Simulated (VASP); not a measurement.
# CmTe2 (Fm-3m) in VASP: notebook

The runs below take CmTe2 through single point, with PBE+U.

Everything below comes from runs of VASP 6.6.1. Logs are shortened: lines on timing, memory, paths and dates and some standing lists are left out, and cuts for length are marked.

**1. The cell of the first run**

The structure is cubic, space group Fm-3m (No. 225). Conventional cell: a = 7.659 Å, b = 7.659 Å, c = 7.659 Å, α = 90.00°, β = 90.00°, γ = 90.00°. Within 4.4 Å of Cm (site symmetry m-3m) lie 8 Te at 3.32 Å. Te (site symmetry -43m) has 4 Cm at 3.32 Å and 6 Te at 3.83 Å within 4.4 Å.

**2. Single point, PBE+U, collinear spin (37.44 Å³/atom)**

Contents of INCAR:

```
SYSTEM = CmTe2
ALGO = Fast ; EDIFF = 1E-6
ENCUT = 520 ; GGA = PE
ISIF = 2 ; ISMEAR = 0
ISPIN = 2 ; LASPH = .True.
LCHARG = .True. ; LDAU = .True.
LDAUJ = 0 0 ; LDAUL = 3 -1
LDAUPRINT = 1 ; LDAUTYPE = 2
LDAUU = 4 0 ; LELF = .True.
LMAXMIX = 6 ; LORBIT = 11
LREAL = .False. ; LVHAR = .True.
LWAVE = .False. ; MAGMOM = 7.66 -0.1 -0.1
NBANDS = 26 ; NELM = 150
PREC = Accurate ; SIGMA = 0.05
```

Contents of KPOINTS:

```
k-points
0
Gamma
  8 8 8
  0 0 0
```

Contents of POSCAR:

```
CmTe2
1.0
    0.0000000000      3.8296601622      3.8296601622
    3.8296601622      0.0000000000      3.8296601622
    3.8296601622      3.8296601622      0.0000000000
Cm Te
1 2
Direct
    0.0000000000      0.0000000000      0.0000000000
    0.2500000000      0.2500000000      0.2500000000
    0.7500000000      0.7500000000      0.7500000000
```

Potentials or basis: VASP PAW PBE potentials, release 64 (Cm, Te).

Run with:

```sh
> cat potpaw_PBE.64/Cm/POTCAR potpaw_PBE.64/Te/POTCAR > POTCAR
> mpirun -np 1 vasp_std > vasp.out
```

OUTCAR:

```text
SYSTEM = CmTe2
   EDIFF = 1E-6
   ENCUT = 520
   GGA = PE
   ISIF = 2
   ISMEAR = 0
   ISPIN = 2
   LASPH = .True.
   LORBIT = 11
   LREAL = .False.
   NELM = 150
   PREC = Accurate

 ion  position               nearest neighbor table
   1  0.000  0.000  0.000-   2 3.32   3 3.32   3 3.32   3 3.32   3 3.32   2 3.32   2 3.32   2 3.32

   2  0.250  0.250  0.250-   1 3.32   1 3.32   1 3.32   1 3.32
   3  0.750  0.750  0.750-   1 3.32   1 3.32   1 3.32   1 3.32

  LATTYP: Found a face centered cubic cell.
 ALAT       =     7.6593203244

  Lattice vectors:

 A1 = (   0.0000000000,   3.8296601622,   3.8296601622)
 A2 = (   3.8296601622,   0.0000000000,   3.8296601622)
 A3 = (   3.8296601622,   3.8296601622,   0.0000000000)

Analysis of symmetry for initial positions (statically):
=====================================================================
 Subroutine PRICEL returns:
 Original cell was already a primitive cell.

 Routine SETGRP: Setting up the symmetry group for a
 face centered cubic supercell.

 Subroutine GETGRP returns: Found 48 space group operations
 (whereof 48 operations were pure point group operations)
 out of a pool of 48 trial point group operations.

The static configuration has the point symmetry O_h .

Analysis of symmetry for dynamics (positions and initial velocities):
=====================================================================
 Subroutine PRICEL returns:
 Original cell was already a primitive cell.

 Routine SETGRP: Setting up the symmetry group for a
 face centered cubic supercell.

 Subroutine GETGRP returns: Found 48 space group operations
 (whereof 48 operations were pure point group operations)
 out of a pool of 48 trial point group operations.

The dynamic configuration has the point symmetry O_h .

Analysis of structural, dynamic, and magnetic symmetry:
=====================================================================
 Subroutine PRICEL returns:
 Original cell was already a primitive cell.

 Routine SETGRP: Setting up the symmetry group for a
 face centered cubic supercell.

 Subroutine GETGRP returns: Found 48 space group operations
 (whereof 48 operations were pure point group operations)
 out of a pool of 48 trial point group operations.

The overall configuration has the point symmetry O_h .

 Subroutine INISYM returns: Found 48 space group operations
 (whereof 48 operations are pure point group operations),
 and found     1 'primitive' translations

----------------------------------------------------------------------------------------

                                     Primitive cell

  volume of cell :     112.3339

  direct lattice vectors                    reciprocal lattice vectors
     0.000000000  3.829660162  3.829660162    -0.130559888  0.130559888  0.130559888
     3.829660162  0.000000000  3.829660162     0.130559888 -0.130559888  0.130559888
     3.829660162  3.829660162  0.000000000     0.130559888  0.130559888 -0.130559888

  length of vectors
[... 125 lines left out ...]
   NGX = 21   NGY = 21   NGZ = 21

 number of electron      30.0000005 magnetization       0.2543105

atom =   1  type =  1  l = 3

 onsite density matrix

spin component  1

  0.0071 -0.0000  0.0019  0.0000  0.0000 -0.0000 -0.0000
 -0.0000  0.0270  0.0000  0.0000  0.0000 -0.0000 -0.0000
  0.0019  0.0000  0.0062 -0.0000 -0.0000 -0.0000 -0.0000
  0.0000  0.0000 -0.0000  0.0086 -0.0000 -0.0000  0.0000
  0.0000  0.0000 -0.0000 -0.0000  0.0062  0.0000 -0.0019
 -0.0000 -0.0000 -0.0000 -0.0000  0.0000  0.0047  0.0000
 -0.0000 -0.0000 -0.0000  0.0000 -0.0019  0.0000  0.0071

spin component  2

  0.9905 -0.0000  0.0019 -0.0000 -0.0000  0.0000  0.0000
 -0.0000  0.9899 -0.0000 -0.0000 -0.0000  0.0000  0.0000
  0.0019 -0.0000  0.9895 -0.0000 -0.0000  0.0000  0.0000
 -0.0000 -0.0000 -0.0000  0.9919  0.0000  0.0000 -0.0000
 -0.0000 -0.0000 -0.0000  0.0000  0.9895 -0.0000 -0.0019
  0.0000  0.0000  0.0000  0.0000 -0.0000  0.9880 -0.0000
  0.0000  0.0000  0.0000 -0.0000 -0.0019 -0.0000  0.9905

 occupancies and eigenvectors

  o =  0.0047  v =  0.6124 -0.0000 -0.7906 -0.0000 -0.0023  0.0000 -0.0018  0.0000  0.0000  0.0000  0.0000  0.0000  0.0000  0.0000      0.0000  0.0000  0.0000  0.0000  0.0000  0.0000  0.0000  0.0000  0.0000  0.0000  0.0000  0.0000  0.0000  0.0000
  o =  0.0047  v = -0.0018  0.0000  0.0023  0.0000 -0.7906 -0.0000 -0.6124  0.0000  0.0000  0.0000  0.0000  0.0000  0.0000  0.0000      0.0000  0.0000  0.0000  0.0000  0.0000  0.0000  0.0000  0.0000  0.0000  0.0000  0.0000  0.0000  0.0000  0.0000
  o =  0.0047  v =  0.0000 -0.0000 -0.0000 -0.0000  0.0000 -1.0000  0.0000  0.0000  0.0000  0.0000  0.0000  0.0000  0.0000  0.0000      0.0000  0.0000  0.0000  0.0000  0.0000  0.0000  0.0000  0.0000  0.0000  0.0000  0.0000  0.0000  0.0000  0.0000
  o =  0.0086  v =  0.0000  0.0000  0.0000 -1.0000  0.0000  0.0000 -0.0000  0.0000  0.0000  0.0000  0.0000  0.0000  0.0000  0.0000      0.0000  0.0000  0.0000  0.0000  0.0000  0.0000  0.0000  0.0000  0.0000  0.0000  0.0000  0.0000  0.0000  0.0000
  o =  0.0086  v =  0.7906  0.0000  0.6124  0.0000  0.0001 -0.0000 -0.0001  0.0000  0.0000  0.0000  0.0000  0.0000  0.0000  0.0000      0.0000  0.0000  0.0000  0.0000  0.0000  0.0000  0.0000  0.0000  0.0000  0.0000  0.0000  0.0000  0.0000  0.0000
  o =  0.0086  v = -0.0001  0.0000 -0.0001  0.0001  0.6124  0.0000 -0.7906  0.0000  0.0000  0.0000  0.0000  0.0000  0.0000  0.0000      0.0000  0.0000  0.0000  0.0000  0.0000  0.0000  0.0000  0.0000  0.0000  0.0000  0.0000  0.0000  0.0000  0.0000
  o =  0.0270  v = -0.0000  1.0000  0.0000  0.0000  0.0000 -0.0000  0.0000  0.0000  0.0000  0.0000  0.0000  0.0000  0.0000  0.0000      0.0000  0.0000  0.0000  0.0000  0.0000  0.0000  0.0000  0.0000  0.0000  0.0000  0.0000  0.0000  0.0000  0.0000
  o =  0.9880  v =  0.0000  0.0000  0.0000  0.0000  0.0000  0.0000  0.0000 -0.0006  0.0000  0.0008 -0.0000  0.7877 -0.0855  0.6101      0.0000  0.0000  0.0000  0.0000  0.0000  0.0000  0.0000  0.0000  0.0000  0.0000  0.0000  0.0000  0.0000  0.0000
  o =  0.9880  v =  0.0000  0.0000  0.0000  0.0000  0.0000  0.0000  0.0000  0.6124 -0.0000 -0.7906  0.0000  0.0008  0.0001  0.0007      0.0000  0.0000  0.0000  0.0000  0.0000  0.0000  0.0000  0.0000  0.0000  0.0000  0.0000  0.0000  0.0000  0.0000
  o =  0.9880  v =  0.0000  0.0000  0.0000  0.0000  0.0000  0.0000  0.0000  0.0001  0.0000 -0.0001 -0.0000 -0.0676 -0.9963 -0.0524      0.0000  0.0000  0.0000  0.0000  0.0000  0.0000  0.0000  0.0000  0.0000  0.0000  0.0000  0.0000  0.0000  0.0000
  o =  0.9899  v =  0.0000  0.0000  0.0000  0.0000  0.0000  0.0000  0.0000 -0.0000 -1.0000  0.0000 -0.0000  0.0000 -0.0000 -0.0000      0.0000  0.0000  0.0000  0.0000  0.0000  0.0000  0.0000  0.0000  0.0000  0.0000  0.0000  0.0000  0.0000  0.0000
  o =  0.9919  v =  0.0000  0.0000  0.0000  0.0000  0.0000  0.0000  0.0000  0.0000 -0.0000  0.0000  0.9918 -0.0784 -0.0000  0.1012      0.0000  0.0000  0.0000  0.0000  0.0000  0.0000  0.0000  0.0000  0.0000  0.0000  0.0000  0.0000  0.0000  0.0000
  o =  0.9919  v =  0.0000  0.0000  0.0000  0.0000  0.0000  0.0000  0.0000 -0.0000 -0.0000 -0.0000 -0.1280 -0.6073 -0.0000  0.7841      0.0000  0.0000  0.0000  0.0000  0.0000  0.0000  0.0000  0.0000  0.0000  0.0000  0.0000  0.0000  0.0000  0.0000
  o =  0.9919  v =  0.0000  0.0000  0.0000  0.0000  0.0000  0.0000  0.0000  0.7906 -0.0000  0.6124 -0.0000 -0.0000  0.0000  0.0000      0.0000  0.0000  0.0000  0.0000  0.0000  0.0000  0.0000  0.0000  0.0000  0.0000  0.0000  0.0000  0.0000  0.0000

 number of electron      30.0000002 magnetization      -6.9165708

 Free energy of the ion-electron system (eV)
  ---------------------------------------------------
  ext. energy  EPLUGINS =         0.00000000
  ---------------------------------------------------
  free energy    TOTEN  =       -26.14218800 eV

  energy without entropy =      -26.13941964  energy(sigma->0) =      -26.14080382

 E-fermi :   5.2005     XC(G=0):  -8.9127

 val. band max:        5.1907288898   @ k =   0.5000   0.2500   0.0000
 cond. band min:       5.2041934067   @ k =   0.5000   0.3750   0.1250
 fundamental gap:      0.0134645169
 Fermi energy:         5.2004820961

 spin component 1

 k-point     1 :       0.0000    0.0000    0.0000
  band No.  band energies     occupation
      1     -43.4048      1.00000
      2     -14.1466      1.00000
      3     -14.1466      1.00000
      4     -14.1466      1.00000
      5      -5.9512      1.00000
      6      -4.0179      1.00000
[... 1385 lines left out ...]
     25      10.1368      0.00000
     26      11.5276      0.00000

 [... further k-points ...]

------------------------ aborting loop because EDIFF is reached ----------------------------------------

  FORCE on cell =-STRESS in cart. coord.  units (eV):
  Direction    XX          YY          ZZ          XY          YZ          ZX
  --------------------------------------------------------------------------------------
  -------------------------------------------------------------------------------------
  Total       -1.5716444     -1.5716444     -1.5716444     -0.0000000      0.0000000     -0.0000000
  in kB      -22.4157958    -22.4157958    -22.4157958     -0.0000000      0.0000000     -0.0000000
  external PRESSURE =     -22.4157958 kB  Pullay stress =       0.0000000 kB

 VOLUME and BASIS-vectors are now :
 -----------------------------------------------------------------------------
  energy-cutoff  :      520.00
  volume of cell :      112.33
      direct lattice vectors                 reciprocal lattice vectors
     0.000000000  3.829660162  3.829660162    -0.130559888  0.130559888  0.130559888
     3.829660162  0.000000000  3.829660162     0.130559888 -0.130559888  0.130559888
     3.829660162  3.829660162  0.000000000     0.130559888  0.130559888 -0.130559888

 POSITION                                       TOTAL-FORCE (eV/Angst)
 -----------------------------------------------------------------------------------
      0.00000      0.00000      0.00000        -0.000000      0.000000      0.000000
      1.91483      1.91483      1.91483         0.000000      0.000000     -0.000000
      5.74449      5.74449      5.74449        -0.000000     -0.000000      0.000000
 -----------------------------------------------------------------------------------
    total drift:                               -0.000000      0.000000      0.000000

  FREE ENERGIE OF THE ION-ELECTRON SYSTEM (eV)
  ---------------------------------------------------
  free  energy   TOTEN  =       -26.1421880026 eV

  energy  without entropy=      -26.1394196354  energy(sigma->0) =      -26.14080382

 total charge

# of ion       s       p       d       f       tot
--------------------------------------------------
    1        2.153   6.217   0.599   6.981  15.951
    2        1.375   1.989   0.017   0.000   3.381
    3        1.375   1.989   0.017   0.000   3.381
--------------------------------------------------
tot          4.904  10.194   0.634   6.981  22.713

 magnetization (x)

# of ion       s       p       d       f       tot
--------------------------------------------------
    1       -0.030   0.119  -0.127  -6.850  -6.889
    2        0.003   0.074  -0.001   0.000   0.076
    3        0.003   0.074  -0.001   0.000   0.076
--------------------------------------------------
tot         -0.024   0.267  -0.130  -6.850  -6.738
```

Run time: 20 min. Hardware: 1 thread of Intel Xeon Platinum 8488C (Sapphire Rapids), shared host; peak memory 0.42 GiB.

What came out:

| Item | Value |
| --- | --- |
| Free energy | -26.1422 eV |
| Pressure | -2.2 GPa |
| Net moment | -6.92 μB per cell |
| Site moments | Cm -6.89; Te +0.08 μB |
| Valence electrons inside the program's atomic spheres | Cm 15.95; Te 3.38 |

Eigenvalues of the final occupation matrices:
| site | spin | trace | eigenvalues |
| --- | --- | --- | --- |
| site 1 f | 1 | 0.07 | 0.00 0.00 0.00 0.01 0.01 0.01 0.03 |
| site 1 f | 2 | 6.93 | 0.99 0.99 0.99 0.99 0.99 0.99 0.99 |

Caveat: the magnetic or orbital state may not be the lowest; spin-orbit coupling is left out, which moves the levels of the heavy elements; the U is typed as a test and isn't derived for this compound.

**3. Single point, PBE+U, collinear spin**

This run uses another cell than the first one, of 35.41 Å³/atom.

Contents of INCAR:

```
  PREC = Accurate
  ENCUT = 520
  EDIFF = 1E-6
  ISMEAR = 0
  SIGMA = 0.05
  LREAL = False
  LASPH = True
  NELM = 150
  ALGO = Normal
  ISIF = 2
  LWAVE = False
  LCHARG = True
  ISPIN = 2
  MAGMOM = 0.5 0 0
  LORBIT = 11
  LMAXMIX = 6
  LDAU = True
  LDAUTYPE = 2
  LDAUL = 3 -1
  LDAUU = 4 0
  LDAUJ = 0 0
  LDAUPRINT = 1
  GGA = PE
  LELF = True
  LVHAR = True
  NBANDS = 26
```

Contents of KPOINTS:

```
regular mesh
0
Gamma
  3 3 3
```

Contents of POSCAR:

```
CmTe2
1.0
    0.0000000000      3.7591314452      3.7591314452
    3.7591314452      0.0000000000      3.7591314452
    3.7591314452      3.7591314452      0.0000000000
Cm Te
1 2
Direct
    0.0000000000      0.0000000000      0.0000000000
    0.2500000000      0.2500000000      0.2500000000
    0.7500000000      0.7500000000      0.7500000000
```

Potentials or basis: VASP PAW PBE potentials, release 64 (Cm, Te).

Run with:

```sh
> cat potpaw_PBE.64/Cm/POTCAR potpaw_PBE.64/Te/POTCAR > POTCAR
> mpirun -np 1 vasp_std > vasp.out
```

OUTCAR:

```text
PREC = Accurate
   ENCUT = 520
   EDIFF = 1E-6
   ISMEAR = 0
   LREAL = False
   LASPH = True
   NELM = 150
   ISIF = 2
   ISPIN = 2
   LORBIT = 11
   GGA = PE

 ion  position               nearest neighbor table
   1  0.000  0.000  0.000-   2 3.26   3 3.26   3 3.26   3 3.26   3 3.26   2 3.26   2 3.26   2 3.26

   2  0.250  0.250  0.250-   1 3.26   1 3.26   1 3.26   1 3.26
   3  0.750  0.750  0.750-   1 3.26   1 3.26   1 3.26   1 3.26

  LATTYP: Found a face centered cubic cell.
 ALAT       =     7.5182628904

  Lattice vectors:

 A1 = (   0.0000000000,   3.7591314452,   3.7591314452)
 A2 = (   3.7591314452,   0.0000000000,   3.7591314452)
 A3 = (   3.7591314452,   3.7591314452,   0.0000000000)

Analysis of symmetry for initial positions (statically):
=====================================================================
 Subroutine PRICEL returns:
 Original cell was already a primitive cell.

 Routine SETGRP: Setting up the symmetry group for a
 face centered cubic supercell.

 Subroutine GETGRP returns: Found 48 space group operations
 (whereof 48 operations were pure point group operations)
 out of a pool of 48 trial point group operations.

The static configuration has the point symmetry O_h .

Analysis of symmetry for dynamics (positions and initial velocities):
=====================================================================
 Subroutine PRICEL returns:
 Original cell was already a primitive cell.

 Routine SETGRP: Setting up the symmetry group for a
 face centered cubic supercell.

 Subroutine GETGRP returns: Found 48 space group operations
 (whereof 48 operations were pure point group operations)
 out of a pool of 48 trial point group operations.

The dynamic configuration has the point symmetry O_h .

Analysis of structural, dynamic, and magnetic symmetry:
=====================================================================
[... 182 lines left out ...]
  free energy    TOTEN  =       -22.09186347 eV

  energy without entropy =      -22.09147246  energy(sigma->0) =      -22.09166797

 E-fermi :   5.8323     XC(G=0):  -9.1713

 val. band max:        5.7390218772   @ k =   0.3333   0.3333   0.0000
 cond. band min:       5.9254048880   @ k =  -0.3333   0.3333   0.0000
 fundamental gap:      0.1863830108
 Fermi energy:         5.8322695260

 spin component 1

 k-point     1 :       0.0000    0.0000    0.0000
  band No.  band energies     occupation
      1     -44.4451      1.00000
      2     -14.7173      1.00000
      3     -14.7172      1.00000
      4     -14.7172      1.00000
      5      -5.6259      1.00000
      6      -3.4198      1.00000
[... 105 lines left out ...]
     25      10.9148      0.00000
     26      12.7765      0.00000
 Fermi energy:         5.8322695260

 spin component 2

 k-point     1 :       0.0000    0.0000    0.0000
  band No.  band energies     occupation
      1     -44.9504      1.00000
      2     -15.0853      1.00000
      3     -15.0851      1.00000
      4     -15.0851      1.00000
      5      -5.6117      1.00000
      6      -3.4560      1.00000
[... 105 lines left out ...]
     25      10.9295      0.00000
     26      12.6607      0.00000

------------------------ aborting loop because EDIFF is reached ----------------------------------------

  FORCE on cell =-STRESS in cart. coord.  units (eV):
  Direction    XX          YY          ZZ          XY          YZ          ZX
  --------------------------------------------------------------------------------------
  -------------------------------------------------------------------------------------
  Total       -0.2118783     -0.2118783     -0.2118783     -0.0000000     -0.0000000      0.0000000
  in kB       -3.1952474     -3.1952474     -3.1952474     -0.0000000     -0.0000000      0.0000000
  external PRESSURE =      -3.1952474 kB  Pullay stress =       0.0000000 kB

 VOLUME and BASIS-vectors are now :
 -----------------------------------------------------------------------------
  energy-cutoff  :      520.00
  volume of cell :      106.24
      direct lattice vectors                 reciprocal lattice vectors
     0.000000000  3.759131445  3.759131445    -0.133009448  0.133009448  0.133009448
     3.759131445  0.000000000  3.759131445     0.133009448 -0.133009448  0.133009448
     3.759131445  3.759131445  0.000000000     0.133009448  0.133009448 -0.133009448

 POSITION                                       TOTAL-FORCE (eV/Angst)
 -----------------------------------------------------------------------------------
      0.00000      0.00000      0.00000         0.000000     -0.000000      0.000000
      1.87957      1.87957      1.87957        -0.000000     -0.000000      0.000000
      5.63870      5.63870      5.63870         0.000000      0.000000     -0.000000
 -----------------------------------------------------------------------------------
    total drift:                               -0.000000      0.000000      0.000000

  FREE ENERGIE OF THE ION-ELECTRON SYSTEM (eV)
  ---------------------------------------------------
  free  energy   TOTEN  =       -22.0918634716 eV

  energy  without entropy=      -22.0914724647  energy(sigma->0) =      -22.09166797

 total charge

# of ion       s       p       d       f       tot
--------------------------------------------------
    1        2.151   6.223   0.609   7.048  16.031
    2        1.375   2.007   0.020   0.000   3.402
    3        1.375   2.007   0.020   0.000   3.402
--------------------------------------------------
tot          4.902  10.238   0.648   7.048  22.835

 magnetization (x)

# of ion       s       p       d       f       tot
--------------------------------------------------
    1       -0.003   0.018  -0.026  -0.903  -0.914
    2       -0.001   0.023  -0.001   0.000   0.021
    3       -0.001   0.023  -0.001   0.000   0.021
--------------------------------------------------
tot         -0.006   0.065  -0.028  -0.903  -0.873
```

stdout:

```text
POSCAR found type information on POSCAR CmTe
 POSCAR found :  2 types and       3 ions
 scaLAPACK will be used
 LDA part: xc-table for (Slater+PW92), standard interpolation
 POSCAR, INCAR and KPOINTS ok, starting setup
 FFT: planning ... GRIDC
 FFT: planning ... GRID_SOFT
 FFT: planning ... GRID
 WAVECAR not read
 entering main loop
```

It took 2.6 min on 1 thread of Intel Xeon Platinum 8488C (Sapphire Rapids), shared host; peak memory 0.3 GiB.

What came out:

```yaml
Free_energy: -22.0919 eV
Pressure: -0.3 GPa
Net_moment: -0.89 μB per cell
Site_moments: Cm -0.91; Te +0.02 μB
Valence_electrons_inside_the_program's_atomic_spheres: Cm 16.03; Te 3.40
```

Eigenvalues of the final occupation matrices:
| site | spin | trace | eigenvalues |
| --- | --- | --- | --- |
| site 1 f | 1 | 3.08 | 0.02 0.02 0.02 0.05 0.99 0.99 0.99 |
| site 1 f | 2 | 3.99 | 0.01 0.01 0.01 0.99 0.99 0.99 0.99 |

Caveat: the k points lie up to 0.48 Å⁻¹ apart; the magnetic or orbital state may not be the lowest; spin-orbit coupling is left out, which moves the levels of the heavy elements; the U is typed as a test and isn't derived for this compound.
